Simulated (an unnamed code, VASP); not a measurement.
Two plane-wave programs on Sn3I2

```
Sn I
1.0
     4.90044    0.00000    0.00000
    -2.45022    4.24390    0.00000
     0.00000    0.00000    7.62428
Sn I
3 2
Direct
  0.00000 0.00000 0.00000
  0.33333 0.66667 0.64500
  0.66667 0.33333 0.35500
  0.33333 0.66667 0.24500
  0.66667 0.33333 0.75500
```

Alike in both runs: task relaxation of cell and atoms; functional PBE; k mesh 6 × 6 × 2; occupations gaussian, width 0.1 eV; no spin polarisation.

|  | VASP | unnamed code |
| --- | --- | --- |
| version | VASP 6.6.1 | unnamed code |
| potentials or method | VASP PAW PBE potentials, release 64 (Sn_d, I), cutoff 600 eV | scalar-relativistic, plane waves, PAW |
| valence electrons in the cell | 56 | 76 |

|  | VASP | unnamed code | unnamed code less VASP |
| --- | --- | --- | --- |
| gap on the k mesh at the Fermi level, each at its own relaxed structure (eV) | none | none | - |
| relaxed volume (Å³/atom) | 45.47 | 46.73 | +1.258 |
| relaxed length of the cell vector where the two differ most in proportion (Å) | 12.156 | 12.490 | +0.3336 |

A gap of «none» marks a metal or a gap that the smearing closes. VASP's potentials hold 56 valence electrons a cell and the unnamed code's 76, so a difference there can come from the potentials and not from the codes.

The k mesh is coarse, so the values compare programs but aren't converged. Spin-orbit coupling is off throughout. Noted on VASP's run: the volume moved by over 15 %.

Time and hardware:

- unnamed code: 246 s of wall time on 1 thread of an Arm Neoverse V1, started by `dft run input.yaml --threads 1 --pin off --max-ram 2560MiB --backend cpu --events-out ev --progress --plain --runs-dir out`.

Each run was timed once on a shared host, so it is rough. The unnamed code's time covers its whole relaxation, of 26 steps. The unnamed code was a development build.
